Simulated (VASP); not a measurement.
A run of VASP 6.6.1:

File INCAR:

```
SYSTEM = LiMg12
PREC = Accurate
ENCUT = 520
EDIFF = 1E-6
ISMEAR = 0
SIGMA = 0.1
LREAL = .FALSE.
LASPH = .TRUE.
NELM = 100
ALGO = Normal
ISIF = 2
LWAVE = .FALSE.
LCHARG = .TRUE.
GGA = PE
IVDW = 12
LELF = .TRUE.
LVHAR = .TRUE.
NBANDS = 26
```

Contents of KPOINTS:

```
Automatic mesh
0
G
  5 5 1
  0 0 0
```

File POSCAR:

```
LiMg12
1.0
    6.4200000000      0.0000000000      0.0000000000
    3.2100000000      5.5598830000      0.0000000000
    0.0000000000      0.0000000000     17.2130400000
Mg Li
12 1
Direct
    0.0000000000      0.0000000000      0.0580954904
    0.5000000000      0.0000000000      0.0580954904
   -0.0000000450      0.5000000899      0.0580954904
    0.4999999550      0.5000000899      0.0580954904
   -0.1679874843      0.3323435044      0.2099049906
    0.3329237821      0.3328845229      0.2075327775
   -0.1646024556      0.8360438520      0.2078916914
    0.3323693698      0.8322045626      0.2101053620
    0.0044273500      0.0045945211      0.3662384448
    0.5068098078     -0.0057828555      0.3541211779
   -0.0062956339      0.5073146323      0.3534065453
    0.4956384897      0.4957055751      0.3662651106
    0.2411131125      0.2474821862      0.4902781844
```

Potentials or basis: VASP PAW PBE potentials, release 64 (Mg, Li_sv).

Launch:

```console
$ cat potpaw_PBE.64/Mg/POTCAR potpaw_PBE.64/Li_sv/POTCAR > POTCAR
$ mpirun -np 1 vasp_std > vasp.out
```

Hardware: 1 thread of Intel(R) Xeon(R) Platinum 8259CL CPU @ 2.50GHz (Skylake/Cascade Lake), with other jobs on the host.

Problem. How long does it take, and how much memory?

Solution. Wall time 6.7 min on 1 thread of Intel(R) Xeon(R) Platinum 8259CL CPU @ 2.50GHz (Skylake/Cascade Lake), with other jobs on the host, peak memory 0.66 GiB. Counts: scf iterations 19, k points 13.
